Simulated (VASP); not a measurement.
# Mn (Im-3m) in VASP: further runs

Mn is run at these levels: PBEsol; tasks: single point, relaxation of cell and atoms.

All numbers are computed with VASP 6.6.1; they aren't measurements. Logs are shortened: lines on timing, memory, paths and dates and some standing lists are left out, and cuts for length are marked.

## (1) The cell of the first run

The structure is cubic, space group Im-3m (No. 229). Conventional cell: a = 2.756 Å, b = 2.756 Å, c = 2.756 Å, α = 90.00°, β = 90.00°, γ = 90.00°. Mn (site symmetry m-3m) has 14 Mn at 2.39 to 2.76 Å within 3.2 Å.

## (2) Single point, PBEsol, collinear spin, ferromagnetic start

Input file INCAR:

```
SYSTEM = Mn
  PREC = Accurate
  ENCUT = 520
  EDIFF = 1E-6
  ISMEAR = 0
  SIGMA = 0.1
  LREAL = .FALSE.
  LASPH = .TRUE.
  NELM = 150
  ALGO = Normal
  ISIF = 2
  LWAVE = .FALSE.
  LCHARG = .FALSE.
  ISPIN = 2
  MAGMOM = 0.71
  LORBIT = 11
  LMAXMIX = 4
  GGA = PS
  NBANDS = 16
```

Input file KPOINTS:

```
Automatic mesh
0
G
  22 22 22
  0 0 0
```

Input file POSCAR:

```
Mn
1.0
   -1.3778692465      1.3778692465      1.3778692465
    1.3778692465     -1.3778692465      1.3778692465
    1.3778692465      1.3778692465     -1.3778692465
Mn
1
Direct
    0.0000000000      0.0000000000      0.0000000000
```

Potentials or basis: VASP PAW PBE potentials, release 64 (Mn_pv).

Command:

```bash
cat potpaw_PBE.64/Mn_pv/POTCAR > POTCAR
mpirun -np 1 vasp_std > vasp.out
```

OUTCAR:

```text
SYSTEM = Mn
   PREC = Accurate
   ENCUT = 520
   EDIFF = 1E-6
   ISMEAR = 0
   LREAL = .FALSE.
   LASPH = .TRUE.
   NELM = 150
   ISIF = 2
   ISPIN = 2
   LORBIT = 11
   GGA = PS

 ion  position               nearest neighbor table
   1  0.000  0.000  0.000-

  LATTYP: Found a body centered cubic cell.
 ALAT       =     2.7557384930

  Lattice vectors:

 A1 = (  -1.3778692465,   1.3778692465,   1.3778692465)
 A2 = (   1.3778692465,  -1.3778692465,   1.3778692465)
 A3 = (   1.3778692465,   1.3778692465,  -1.3778692465)

Analysis of symmetry for initial positions (statically):
=====================================================================
 Subroutine PRICEL returns:
 Original cell was already a primitive cell.

 Routine SETGRP: Setting up the symmetry group for a
 body centered cubic supercell.

 Subroutine GETGRP returns: Found 48 space group operations
 (whereof 48 operations were pure point group operations)
 out of a pool of 48 trial point group operations.

The static configuration has the point symmetry O_h .

Analysis of symmetry for dynamics (positions and initial velocities):
=====================================================================
 Subroutine PRICEL returns:
 Original cell was already a primitive cell.

 Routine SETGRP: Setting up the symmetry group for a
 body centered cubic supercell.

 Subroutine GETGRP returns: Found 48 space group operations
 (whereof 48 operations were pure point group operations)
 out of a pool of 48 trial point group operations.

The dynamic configuration has the point symmetry O_h .

Analysis of structural, dynamic, and magnetic symmetry:
=====================================================================
 Subroutine PRICEL returns:
 Original cell was already a primitive cell.

 Routine SETGRP: Setting up the symmetry group for a
 body centered cubic supercell.

 Subroutine GETGRP returns: Found 48 space group operations
 (whereof 48 operations were pure point group operations)
 out of a pool of 48 trial point group operations.

The overall configuration has the point symmetry O_h .

 Subroutine INISYM returns: Found 48 space group operations
 (whereof 48 operations are pure point group operations),
 and found     1 'primitive' translations

----------------------------------------------------------------------------------------

                                     Primitive cell

  volume of cell :      10.4637

  direct lattice vectors                    reciprocal lattice vectors
    -1.377869246  1.377869246  1.377869246     0.000000000  0.362879135  0.362879135
     1.377869246 -1.377869246  1.377869246     0.362879135  0.000000000  0.362879135
     1.377869246  1.377869246 -1.377869246     0.362879135  0.362879135  0.000000000

  length of vectors
     2.386539541  2.386539541  2.386539541     0.513188594  0.513188594  0.513188594

  position of ions in fractional coordinates (direct lattice)
     0.000000000  0.000000000  0.000000000

  ion indices of the primitive-cell ions
   primitive index   ion index
                 1           1

----------------------------------------------------------------------------------------

 KPOINTS: Automatic mesh

Automatic generation of k-mesh.
 Grid dimensions read from file:
 generate k-points for:   22   22   22

 Generating k-lattice:

  Cartesian coordinates                     Fractional coordinates (reciprocal lattice)
     0.000000000  0.016494506  0.016494506     0.045454545  0.000000000  0.000000000
     0.016494506  0.000000000  0.016494506     0.000000000  0.045454545  0.000000000
     0.016494506  0.016494506  0.000000000     0.000000000  0.000000000  0.045454545

  Length of vectors
     0.023326754  0.023326754  0.023326754

  Shift w.r.t. Gamma in fractional coordinates (k-lattice)
     0.000000000  0.000000000  0.000000000

 Subroutine IBZKPT returns following result:
 ===========================================

 Found    328 irreducible k-points:

 Following reciprocal coordinates:
            Coordinates               Weight
  0.000000  0.000000  0.000000      1.000000
  0.045455  0.000000  0.000000     12.000000
  0.090909  0.000000  0.000000     12.000000
  0.136364  0.000000  0.000000     12.000000
  0.181818  0.000000  0.000000     12.000000
  0.227273  0.000000  0.000000     12.000000
[... 16 lines left out ...]
  0.090909  0.090909  0.000000     24.000000
  0.136364  0.090909 -0.000000     48.000000
 [... further k-points ...]
   k-points           NKPTS =    328   k-points in BZ     NKDIM =    328   number of bands    NBANDS=     16
   number of dos      NEDOS =    301   number of ions     NIONS =      1
   total plane-waves  NPLWV =   5832
   dimension x,y,z NGX =    18 NGY =   18 NGZ =   18
   dimension x,y,z NGXF=    36 NGYF=   36 NGZF=   36
   ions per type =               1
   NGX,Y,Z   is equivalent  to a cutoff of  12.54, 12.54, 12.54 a.u.
   NGXF,Y,Z  is equivalent  to a cutoff of  25.08, 25.08, 25.08 a.u.
 SYSTEM =  Mn
   PREC   = accura    normal or accurate (medium, high low for compatibility)
   ISTART =      0    job   : 0-new  1-cont  2-samecut
   ICHARG =      2    charge: 1-file 2-atom 10-const
   ISPIN  =      2    spin polarized calculation?
   LNONCOLLINEAR =      F non collinear calculations
   LSORBIT =      F    spin-orbit coupling
   LASPH  =      T    aspherical Exc in radial PAW
   ENCUT  =  520.0 eV  38.22 Ry    6.18 a.u.   4.44  4.44  4.44*2*pi/ulx,y,z
   NELM   =    150;   NELMIN=  2; NELMDL= -5     # of ELM steps
   EDIFF  = 0.1E-05   stopping-criterion for ELM
   LREAL  =      F    real-space projection
   EDIFFG = 0.1E-04   stopping-criterion for IOM
   NSW    =      0    number of steps for IOM
   IBRION =     -1    ionic relax: 0-MD 1-quasi-New 2-CG
   NFREE  =      0    steps in history (QN), initial steepest desc. (CG)
   ISIF   =      2    stress and relaxation
   ISYM   =      2    0-nonsym 1-usesym 2-fastsym
   POTIM  = 0.5000    time-step for ionic-motion
   TEBEG  =    0.0;   TEEND  =   0.0 temperature during run
   PSTRESS=    0.0 pullay stress
   NELECT =      13.0000    total number of electrons
   NUPDOWN=      -1.0000    fix difference up-down
   EMIN   =  10.00;   EMAX   =-10.00  energy-range for DOS
   EFERMI =   0.00;   METHOD = LEGACY
   ISMEAR =     0;   SIGMA  =   0.10  broadening in eV -4-tet -1-fermi 0-gaus
   EFERMI_NEDOS =   21; number of points for ismear=-14 and -15
   IALGO  =     38    algorithm
   IMIX   =      4    mixing-type and parameters
     AMIX     =   0.40;   BMIX     =  1.00
     AMIX_MAG =   1.60;   BMIX_MAG =  1.00
  volume/ion in A,a.u.               =      10.46        70.61
  Fermi-wavevector in a.u.,A,eV,Ry     =   1.759927  3.325779 42.141902  3.097342
  Thomas-Fermi vector in A             =   2.828793
   LORBIT       =     11    0 simple, 1 ext, 2 COOP (PROOUT), +10 PAW based schemes
   GGA     = PS    functional components
   LHFCALC =     F    Hartree Fock is set to
   AEXX    =    0.0000 exact exchange contribution
   IVDW    =     0    specifies the selected vdW correction
   LEPSILON=     F    determine dielectric tensor
   LRPA    =     F    only Hartree local field effects (RPA)
 spin polarized calculation
 Gauss-broadening in eV      SIGMA  =   0.10
  energy-cutoff  :      520.00
  volume of cell :       10.46
 maximum number of plane-waves:       321
 NGX is ok and might be reduce to    18
   NGX =  9   NGY =  9   NGZ =  9

 number of electron      12.9999979 magnetization       0.6434465

 Free energy of the ion-electron system (eV)
  ---------------------------------------------------
  ext. energy  EPLUGINS =         0.00000000
  ---------------------------------------------------
  free energy    TOTEN  =        -9.59779858 eV

  energy without entropy =       -9.58812379  energy(sigma->0) =       -9.59296119

 E-fermi :  11.0392     XC(G=0): -14.3512

 val. band max:       11.0340082074   @ k =  -0.4091   0.4091   0.0455
 cond. band min:      11.0392076516   @ k =  -0.2727   0.4091   0.0909
 fundamental gap:      0.0051994441
 Fermi energy:        11.0392051086

 spin component 1

 k-point     1 :       0.0000    0.0000    0.0000
  band No.  band energies     occupation
      1     -37.0923      1.00000
      2     -37.0923      1.00000
      3     -37.0923      1.00000
      4       2.2042      1.00000
      5       9.1752      1.00000
      6       9.1752      1.00000
[... 8 lines left out ...]
     15      42.5266      0.00000
     16      46.9878      0.00000

 k-point     2 :       0.0455    0.0000    0.0000
  band No.  band energies     occupation
      1     -37.1098      1.00000
      2     -37.0977      1.00000
      3     -37.0923      1.00000
      4       2.2994      1.00000
      5       9.1415      1.00000
      6       9.1711      1.00000
[... 8 lines left out ...]
     15      42.7789      0.00000
     16      45.5927      0.00000
[... 387 lines left out ...]
      5       8.8769      1.00000
      6       8.9616      1.00000
[... 8 lines left out ...]
     15      41.7961      0.00000
     16      44.0775      0.00000

 k-point    24 :       0.1364    0.0909   -0.0000
  band No.  band energies     occupation
      1     -37.3791      1.00000
      2     -37.1672      1.00000
      3     -37.1142      1.00000
      4       3.8654      1.00000
      5       8.7073      1.00000
      6       8.8377      1.00000
[... 8 lines left out ...]
     15      41.8047      0.00000
     16      43.8520      0.00000

 [... further k-points ...]

 spin component 2

 k-point     1 :       0.0000    0.0000    0.0000
  band No.  band energies     occupation
      1     -36.3732      1.00000
      2     -36.3731      1.00000
      3     -36.3731      1.00000
      4       2.3323      1.00000
      5       9.7235      1.00000
      6       9.7235      1.00000
[... 8 lines left out ...]
     15      42.6645      0.00000
     16      47.2331      0.00000

 k-point     2 :       0.0455    0.0000    0.0000
  band No.  band energies     occupation
      1     -36.3911      1.00000
      2     -36.3787      1.00000
      3     -36.3732      1.00000
      4       2.4277      1.00000
      5       9.6883      1.00000
      6       9.7184      1.00000
[... 8 lines left out ...]
     15      42.9225      0.00000
     16      45.8687      0.00000
[... 387 lines left out ...]
      5       9.4100      1.00000
      6       9.4977      1.00000
[... 8 lines left out ...]
     15      42.7662      0.00000
     16      44.3131      0.00000

 k-point    24 :       0.1364    0.0909   -0.0000
  band No.  band energies     occupation
      1     -36.6673      1.00000
      2     -36.4497      1.00000
      3     -36.3956      1.00000
      4       4.0042      1.00000
      5       9.2328      1.00000
      6       9.3666      1.00000
[... 8 lines left out ...]
     15      42.7329      0.00000
     16      44.1030      0.00000

 [... further k-points ...]
[... 5 lines left out ...]
  --------------------------------------------------------------------------------------
  -------------------------------------------------------------------------------------
  Total        0.0083654      0.0083654      0.0083654     -0.0000000     -0.0000000      0.0000000
  in kB        1.2809008      1.2809008      1.2809008     -0.0000000     -0.0000000      0.0000000
  external PRESSURE =       1.2809008 kB  Pullay stress =       0.0000000 kB

 VOLUME and BASIS-vectors are now :
 -----------------------------------------------------------------------------
  energy-cutoff  :      520.00
  volume of cell :       10.46
      direct lattice vectors                 reciprocal lattice vectors
    -1.377869246  1.377869246  1.377869246     0.000000000  0.362879135  0.362879135
     1.377869246 -1.377869246  1.377869246     0.362879135  0.000000000  0.362879135
     1.377869246  1.377869246 -1.377869246     0.362879135  0.362879135  0.000000000

 POSITION                                       TOTAL-FORCE (eV/Angst)
 -----------------------------------------------------------------------------------
      0.00000      0.00000      0.00000         0.000000      0.000000      0.000000
 -----------------------------------------------------------------------------------
    total drift:                                0.000000      0.000000      0.000000

  FREE ENERGIE OF THE ION-ELECTRON SYSTEM (eV)
  ---------------------------------------------------
  free  energy   TOTEN  =        -9.5977985782 eV

  energy  without entropy=       -9.5881237940  energy(sigma->0) =       -9.59296119

 total charge

# of ion       s       p       d       tot
------------------------------------------
    1        0.431   6.433   5.172  12.036

 magnetization (x)

# of ion       s       p       d       tot
------------------------------------------
    1       -0.003  -0.008   0.649   0.638
```

Run time: 44 s. Hardware: 1 thread of Intel Xeon 6975P-C (Granite Rapids), shared host; peak memory 0.19 GiB.

What came out:

```
Free energy                                           : -9.5978 eV
Pressure                                              : 0.1 GPa
Net moment                                            : 0.64 μB per cell
Site moments                                          : Mn +0.64 μB
Valence electrons inside the program's atomic spheres : Mn 12.04
```

Caveat: the PAW data sets were made with another functional, which shifts forces and pressure a little.

## (3) Relaxation of cell and atoms, PBEsol, collinear spin, ferromagnetic start

Input file INCAR:

```
SYSTEM = Mn
PREC = Accurate
ENCUT = 600
EDIFF = 1E-6
ISMEAR = 0
SIGMA = 0.1
LREAL = .False.
LASPH = .True.
NELM = 150
ALGO = Normal
ISIF = 3
LWAVE = .False.
LCHARG = .False.
ISPIN = 2
MAGMOM = 0.71
LORBIT = 11
LMAXMIX = 4
GGA = PS
IBRION = 2
NSW = 80
EDIFFG = -0.01
```

Input file KPOINTS:

```
regular mesh
0
Gamma
  22 22 22
  0 0 0
```

Input file POSCAR:

```
Mn
1.0
   -1.3774373029      1.3774373029      1.3774373029
    1.3774373029     -1.3774373029      1.3774373029
    1.3774373029      1.3774373029     -1.3774373029
Mn
1
Direct
    0.0000000000      0.0000000000      0.0000000000
```

Potentials or basis: VASP PAW PBE potentials, release 64 (Mn_pv).

Command:

```bash
cat potpaw_PBE.64/Mn_pv/POTCAR > POTCAR
mpirun -np 1 vasp_std > vasp.out
```

It took 58 s on 1 thread of Intel Xeon 6975P-C (Granite Rapids), shared host; peak memory 0.19 GiB.

It converged, with:

- Free energy: -9.5977 eV
- Relaxed volume: 10.46 Å³/atom
- Relaxed cell: a = 2.387 Å, b = 2.387 Å, c = 2.387 Å, α = 109.47°, β = 109.47°, γ = 109.47°
- Space group after relaxing (to 0.05 Å): Im-3m (No. 229)
- Energy gained by relaxing: 0.0 meV/atom
- Ionic steps: 3
- Pressure after relaxing: 0.0 GPa
- Net moment: 0.64 μB per cell
- Site moments: Mn +0.64 μB
- Valence electrons inside the program's atomic spheres: Mn 12.04

Final structure:
```
Mn
1.0
    -1.37787    1.37787    1.37787
     1.37787   -1.37787    1.37787
     1.37787    1.37787   -1.37787
Mn
1
Cartesian
  0.0000 0.0000 0.0000
```

Levels at points of the mesh, in eV from the Fermi level:
Spin up:
```tsv
k point	band 3	band 4	band 5	band 6	band 7	band 8	band 9	band 10
(0.00, 0.00, 0.00)	-48.13	-8.83	-1.86	-1.86	-1.86	0.02	0.02	23.96
(0.50, 0.00, 0.00)	-48.14	-5.29	-3.36	0.05	0.33	0.65	1.78	9.42
(0.50, 0.50, 0.50)	-48.71	-5.22	-5.22	1.41	1.41	1.41	10.75	10.75
```
Spin down:
```tsv
k point	band 2	band 3	band 4	band 5	band 6	band 7	band 8	band 9	band 10
(0.00, 0.00, 0.00)	-47.41	-47.41	-8.71	-1.32	-1.32	-1.32	0.78	0.78	23.99
(0.50, 0.00, 0.00)	-47.68	-47.42	-4.90	-2.87	0.76	0.77	1.11	2.42	9.86
(0.50, 0.50, 0.50)	-48.00	-48.00	-4.72	-4.72	2.03	2.03	2.03	10.91	10.91
```

Caveat: the PAW data sets were made with another functional, which shifts forces and pressure a little.
